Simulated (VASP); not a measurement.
# TlSbO2 (R-3m) in VASP: a series of runs, part 2 of 2

VASP 6.6.1.

### Step 4. Single point, r2SCAN (16.82 Å³/atom)

This run uses another cell than the first one, of 16.82 Å³/atom.

The input, POSCAR:

```
TlSbO2
1.0
    1.7403617695      1.0047983361      6.4105225658
   -1.7403617695      1.0047983361      6.4105225658
    0.0000000000     -2.0095966722      6.4105225658
Tl Sb O
1 1 2
Direct
    1.0000000000      0.0000000000      0.0000000000
    0.5000000000      0.5000000000      0.5000000000
    0.2271237174      0.2271237174      0.2271237174
    0.7728762826      0.7728762826      0.7728762826
```

The input, INCAR.step1:

```
SYSTEM = TlSbO2
PREC = Accurate
ENCUT = 520
ISMEAR = -1
SIGMA = 0.02
LREAL = .FALSE.
LASPH = .TRUE.
NELM = 60
NBANDS = 23
GGA = PE
ALGO = Normal
EDIFF = 1E-4
LWAVE = .TRUE.
LCHARG = .FALSE.
```

The input, INCAR.step2:

```
SYSTEM = TlSbO2
PREC = Accurate
ENCUT = 520
EDIFF = 1E-6
ISMEAR = -1
SIGMA = 0.02
LREAL = .FALSE.
LASPH = .TRUE.
NELM = 60
ALGO = Normal
ISIF = 2
LWAVE = .FALSE.
LCHARG = .FALSE.
METAGGA = R2SCAN
LMIXTAU = .TRUE.
NBANDS = 23
ISTART = 1
```

The input, KPOINTS:

```
regular mesh
0
G
  8 8 8
  0 0 0
```

Potentials or basis: VASP PAW PBE potentials, release 64 (Tl_d, Sb, O).

On the command line:

```console
$ cat potpaw_PBE.64/Tl_d/POTCAR potpaw_PBE.64/Sb/POTCAR potpaw_PBE.64/O/POTCAR > POTCAR
$ cp INCAR.step1 INCAR
$ mpirun -np 1 vasp_std > vasp.out
$ cp INCAR.step2 INCAR
$ mpirun -np 1 vasp_std > vasp.out
```

OUTCAR:

```text
SYSTEM = TlSbO2
   PREC = Accurate
   ENCUT = 520
   EDIFF = 1E-6
   ISMEAR = -1
   LREAL = .FALSE.
   LASPH = .TRUE.
   NELM = 60
   ISIF = 2
   METAGGA = R2SCAN
   ISTART = 1

 ion  position               nearest neighbor table
   1  0.000  0.000  0.000-   4 2.87   3 2.87   4 2.87   4 2.87   3 2.87   3 2.87   2 3.78   2 3.78
                             2 3.78   2 3.78   2 3.78   2 3.78
   2  0.500  0.500  0.500-   3 2.32   4 2.32   3 2.32   3 2.32   4 2.32   4 2.32   1 3.78   1 3.78
                             1 3.78   1 3.78   1 3.78   1 3.78
   3  0.227  0.227  0.227-   2 2.32   2 2.32   2 2.32   1 2.87   1 2.87   1 2.87
   4  0.773  0.773  0.773-   2 2.32   2 2.32   2 2.32   1 2.87   1 2.87   1 2.87

  LATTYP: Found a trigonal (rhomboedric) cell.
 ALAT       =     6.7181305697
 COS(alpha) =     0.8657815608

  Lattice vectors:

 A1 = (   1.7403617695,   1.0047983361,   6.4105225658)
 A2 = (  -1.7403617695,   1.0047983361,   6.4105225658)
 A3 = (   0.0000000000,  -2.0095966722,   6.4105225658)

Analysis of symmetry for initial positions (statically):
=====================================================================
 Subroutine PRICEL returns:
 Original cell was already a primitive cell.

 Routine SETGRP: Setting up the symmetry group for a
 trigonal (rhombohedral) supercell.

 Subroutine GETGRP returns: Found 12 space group operations
 (whereof 12 operations were pure point group operations)
 out of a pool of 12 trial point group operations.

The static configuration has the point symmetry D_3d.

Analysis of symmetry for dynamics (positions and initial velocities):
=====================================================================
 Subroutine PRICEL returns:
 Original cell was already a primitive cell.

 Routine SETGRP: Setting up the symmetry group for a
 trigonal (rhombohedral) supercell.

 Subroutine GETGRP returns: Found 12 space group operations
 (whereof 12 operations were pure point group operations)
 out of a pool of 12 trial point group operations.

The dynamic configuration has the point symmetry D_3d.

 Subroutine INISYM returns: Found 12 space group operations
 (whereof 12 operations are pure point group operations),
 and found     1 'primitive' translations

----------------------------------------------------------------------------------------

                                     Primitive cell

  volume of cell :      67.2610

  direct lattice vectors                    reciprocal lattice vectors
     1.740361769  1.004798336  6.410522566     0.287296589  0.165870763  0.051997841
    -1.740361769  1.004798336  6.410522566    -0.287296589  0.165870763  0.051997841
     0.000000000 -2.009596672  6.410522566     0.000000000 -0.331741526  0.051997841

  length of vectors
     6.718130570  6.718130570  6.718130570     0.335791923  0.335791923  0.335791923

  position of ions in fractional coordinates (direct lattice)
     0.000000000  0.000000000  0.000000000
     0.500000000  0.500000000  0.500000000
     0.227123717  0.227123717  0.227123717
     0.772876283  0.772876283  0.772876283

  ion indices of the primitive-cell ions
   primitive index   ion index
                 1           1
[... 26 lines left out ...]
 ===========================================

 Found     65 irreducible k-points:

 Following reciprocal coordinates:
            Coordinates               Weight
  0.000000  0.000000  0.000000      1.000000
  0.125000 -0.000000  0.000000      6.000000
  0.250000 -0.000000  0.000000      6.000000
  0.375000 -0.000000  0.000000      6.000000
  0.500000 -0.000000  0.000000      3.000000
  0.125000  0.125000  0.000000      6.000000
[... 16 lines left out ...]
  0.250000  0.125000  0.125000      6.000000
  0.375000  0.125000  0.125000      6.000000
 [... further k-points ...]
   k-points           NKPTS =     65   k-points in BZ     NKDIM =     65   number of bands    NBANDS=     23
   number of dos      NEDOS =    301   number of ions     NIONS =      4
   total plane-waves  NPLWV = 125000
   dimension x,y,z NGX =    50 NGY =   50 NGZ =   50
   dimension x,y,z NGXF=   100 NGYF=  100 NGZF=  100
   ions per type =               1   1   2
   NGX,Y,Z   is equivalent  to a cutoff of  12.37, 12.37, 12.37 a.u.
   NGXF,Y,Z  is equivalent  to a cutoff of  24.75, 24.75, 24.75 a.u.
 SYSTEM =  TlSbO2
   PREC   = accura    normal or accurate (medium, high low for compatibility)
   ISTART =      1    job   : 0-new  1-cont  2-samecut
   ICHARG =      0    charge: 1-file 2-atom 10-const
   ISPIN  =      1    spin polarized calculation?
   LNONCOLLINEAR =      F non collinear calculations
   LSORBIT =      F    spin-orbit coupling
   LASPH  =      T    aspherical Exc in radial PAW
   ENCUT  =  520.0 eV  38.22 Ry    6.18 a.u.  12.49 12.49 12.49*2*pi/ulx,y,z
   NELM   =     60;   NELMIN=  2; NELMDL=  0     # of ELM steps
   EDIFF  = 0.1E-05   stopping-criterion for ELM
   LREAL  =      F    real-space projection
   EDIFFG = 0.1E-04   stopping-criterion for IOM
   NSW    =      0    number of steps for IOM
   IBRION =     -1    ionic relax: 0-MD 1-quasi-New 2-CG
   NFREE  =      0    steps in history (QN), initial steepest desc. (CG)
   ISIF   =      2    stress and relaxation
   ISYM   =      2    0-nonsym 1-usesym 2-fastsym
   POTIM  = 0.5000    time-step for ionic-motion
   TEBEG  =    0.0;   TEEND  =   0.0 temperature during run
   PSTRESS=    0.0 pullay stress
   NELECT =      30.0000    total number of electrons
   NUPDOWN=      -1.0000    fix difference up-down
   EMIN   =  10.00;   EMAX   =-10.00  energy-range for DOS
   EFERMI =   0.00;   METHOD = LEGACY
   ISMEAR =    -1;   SIGMA  =   0.02  broadening in eV -4-tet -1-fermi 0-gaus
   EFERMI_NEDOS =   21; number of points for ismear=-14 and -15
   IALGO  =     38    algorithm
   IMIX   =      4    mixing-type and parameters
     AMIX     =   0.40;   BMIX     =  1.00
     AMIX_MAG =   1.60;   BMIX_MAG =  1.00
  volume/ion in A,a.u.               =      16.82       113.47
  Fermi-wavevector in a.u.,A,eV,Ry     =   1.250818  2.363704 21.286944  1.564546
  Thomas-Fermi vector in A             =   2.384795
   LORBIT       =      0    0 simple, 1 ext, 2 COOP (PROOUT), +10 PAW based schemes
   METAGGA = R2SCAN    functional components
   LHFCALC =     F    Hartree Fock is set to
   AEXX    =    0.0000 exact exchange contribution
   IVDW    =     0    specifies the selected vdW correction
   LEPSILON=     F    determine dielectric tensor
   LRPA    =     F    only Hartree local field effects (RPA)
 non-spin polarized calculation
  energy-cutoff  :      520.00
  volume of cell :       67.26
 maximum number of plane-waves:      1836
 NGX is ok and might be reduce to    50

 number of electron      30.0000002 magnetization

 Free energy of the ion-electron system (eV)
  ---------------------------------------------------
  ext. energy  EPLUGINS =         0.00000000
  ---------------------------------------------------
  free energy    TOTEN  =       -94.04636098 eV

  energy without entropy =      -94.04526423  energy(sigma->0) =      -94.04581261

 E-fermi :   7.1556     XC(G=0): -11.1199

 val. band max:        7.1357270581   @ k =  -0.3750   0.3750   0.0000
 cond. band min:       7.1755427787   @ k =  -0.3750  -0.3750   0.1250
 fundamental gap:      0.0398157206
 Fermi energy:         7.1556031738

 k-point     1 :       0.0000    0.0000    0.0000
  band No.  band energies     occupation
      1     -13.3215      2.00000
      2     -12.1758      2.00000
      3      -4.9254      2.00000
      4      -4.8754      2.00000
      5      -4.8754      2.00000
      6      -4.5264      2.00000
[... 613 lines left out ...]
     22      15.1461      0.00000
     23      18.8807      0.00000

 [... further k-points ...]

------------------------ aborting loop because EDIFF is reached ----------------------------------------

  FORCE on cell =-STRESS in cart. coord.  units (eV):
  Direction    XX          YY          ZZ          XY          YZ          ZX
  --------------------------------------------------------------------------------------
  -------------------------------------------------------------------------------------
  Total        1.0798770      1.0798770      1.0438522      0.0000000      0.0000000      0.0000000
  in kB       25.7230076     25.7230076     24.8648869      0.0000000      0.0000000      0.0000000
  external PRESSURE =      25.4369674 kB  Pullay stress =       0.0000000 kB

 VOLUME and BASIS-vectors are now :
 -----------------------------------------------------------------------------
  energy-cutoff  :      520.00
  volume of cell :       67.26
      direct lattice vectors                 reciprocal lattice vectors
     1.740361769  1.004798336  6.410522566     0.287296589  0.165870763  0.051997841
    -1.740361769  1.004798336  6.410522566    -0.287296589  0.165870763  0.051997841
     0.000000000 -2.009596672  6.410522566     0.000000000 -0.331741526  0.051997841

 POSITION                                       TOTAL-FORCE (eV/Angst)
 -----------------------------------------------------------------------------------
      0.00000      0.00000      0.00000        -0.000000     -0.000000     -0.000000
      0.00000      0.00000      9.61578         0.000000     -0.000000      0.000000
      0.00000      0.00000      4.36795        -0.000000      0.000000      0.068353
      0.00000      0.00000     14.86362        -0.000000     -0.000000     -0.068353
 -----------------------------------------------------------------------------------
    total drift:                                0.000000      0.000000     -0.000000

  FREE ENERGIE OF THE ION-ELECTRON SYSTEM (eV)
  ---------------------------------------------------
  free  energy   TOTEN  =       -94.0463609776 eV

  energy  without entropy=      -94.0452642346  energy(sigma->0) =      -94.04581261
```

It took 9.6 min on 1 thread of Intel Xeon 6975P-C (Granite Rapids), shared host; peak memory 0.46 GiB.

Results:

- Free energy: -94.0464 eV
- Pressure: 2.5 GPa
- Largest force: 0.068 eV/Å
- Band gap on the k mesh: zero (bands 15 and 16 overlap by 0.16 eV)

Forces in eV/Å, atoms in the order of the input:
```
Tl   0.000  0.000  0.000
Sb   0.000  0.000  0.000
O    0.000  0.000  0.068
O    0.000  0.000 -0.068
```

Stress tensor (GPa, compression positive):
```
2.57 0.00 0.00
0.00 2.57 0.00
0.00 0.00 2.49
```

Caveat: the PAW data sets were made with another functional, which shifts forces and pressure a little; spin-orbit coupling is left out, which moves the levels of the heavy elements.

### Step 5. Single point, r2SCAN

This run uses another cell than the first one, of 17.34 Å³/atom.

The input, POSCAR:

```
TlSbO2
1.0
    1.7581217897      1.0150520886      6.4759405796
   -1.7581217897      1.0150520886      6.4759405796
    0.0000000000     -2.0301041771      6.4759405796
Tl Sb O
1 1 2
Direct
    1.0000000000      0.0000000000      0.0000000000
    0.5000000000      0.5000000000      0.5000000000
    0.2271237174      0.2271237174      0.2271237174
    0.7728762826      0.7728762826      0.7728762826
```

INCAR.step1: that of step 4 with these lines changed.

```diff
@@ -7,3 +7,3 @@
 LASPH = .TRUE.
-NELM = 60
+NELM = 100
 NBANDS = 23
```

The input, INCAR.step2:

```
SYSTEM = TlSbO2
PREC = Accurate
ENCUT = 520
EDIFF = 1E-7
ISMEAR = -1
SIGMA = 0.02
LREAL = .FALSE.
LASPH = .TRUE.
NELM = 100
ALGO = Normal
ISIF = 2
LWAVE = .FALSE.
LCHARG = .TRUE.
METAGGA = R2SCAN
LMIXTAU = .TRUE.
LELF = .TRUE.
LVHAR = .TRUE.
NBANDS = 23
ISTART = 1
```

The input, KPOINTS:

```
Automatic mesh
0
G
  8 8 8
  0 0 0
```

On the command line:

```console
$ cat potpaw_PBE.64/Tl_d/POTCAR potpaw_PBE.64/Sb/POTCAR potpaw_PBE.64/O/POTCAR > POTCAR
$ cp INCAR.step1 INCAR
$ mpirun -np 1 vasp_std > vasp.out
$ cp INCAR.step2 INCAR
$ mpirun -np 1 vasp_std > vasp.out
```

Wall time 9.8 min (1 thread of Intel Xeon 6975P-C (Granite Rapids), shared host); peak memory 0.45 GiB.

It converged, with:

- Free energy: -94.0608 eV
- Pressure: -0.6 GPa
- Largest force: 0.051 eV/Å
- Band gap on the k mesh: zero (bands 15 and 16 overlap by 0.08 eV)

Forces on the atoms (eV/Å):
```
Tl   0.000  0.000  0.000
Sb   0.000  0.000  0.000
O    0.000  0.000 -0.051
O    0.000  0.000  0.051
```

Stress tensor (GPa, compression positive):
```
-0.62  0.00  0.00
 0.00 -0.62  0.00
 0.00  0.00 -0.43
```

Levels at points of the mesh, in eV from the Fermi level:
| k point | band 11 | band 12 | band 13 | band 14 | band 15 | band 16 | band 17 | band 18 | band 19 | band 20 |
| --- | --- | --- | --- | --- | --- | --- | --- | --- | --- | --- |
| (0.00, 0.00, 0.00) | -3.54 | -3.51 | -3.26 | -3.26 | -0.54 | -0.11 | 4.66 | 4.66 | 6.26 | 9.87 |
| (0.50, 0.00, 0.00) | -4.84 | -3.83 | -3.22 | -2.65 | -0.99 | 0.88 | 2.35 | 4.93 | 5.27 | 5.89 |
| (0.50, 0.50, 0.00) | -4.66 | -4.31 | -3.06 | -2.84 | -0.50 | 0.13 | 3.18 | 4.85 | 5.49 | 6.06 |
| (0.50, 0.50, 0.50) | -3.50 | -3.32 | -3.32 | -2.68 | -1.82 | 1.10 | 4.55 | 4.85 | 4.85 | 9.06 |

Caveat: the PAW data sets were made with another functional, which shifts forces and pressure a little; spin-orbit coupling is left out, which moves the levels of the heavy elements.

### Step 6. Summary

```csv
level,cell,gap on the mesh (eV),pressure (GPa),largest force (eV/Å)
PBE,"a = 7.020 Å, angles 29.8°, 4 atoms",0.02,-4.8,0.26
r2SCAN,"a = 6.648 Å, angles 30.0°, 4 atoms",none,6.1,0.15
r2SCAN,"a = 6.718 Å, angles 30.0°, 4 atoms",none,2.5,0.07
r2SCAN,"a = 6.787 Å, angles 30.0°, 4 atoms",none,-0.6,0.05
```

Alike in all rows: task single point; potentials or basis VASP PAW PBE potentials, release 64 (Tl_d, Sb, O); no spin polarisation; k mesh 8 × 8 × 8; cutoff (eV) 520; smearing fermi-dirac 0.02 eV.

Caveats: spin-orbit coupling is left out, which moves the levels of the heavy elements; the PAW data sets were made with another functional, which shifts forces and pressure a little (at least some runs); the cell stands under tension (at least some runs); the cell stands under pressure (at least some runs).

Total energies depend on the potentials used, so only differences within one code and one set of settings carry meaning.

The gap in the log of VASP goes by the Fermi energy; the results here count the filled bands.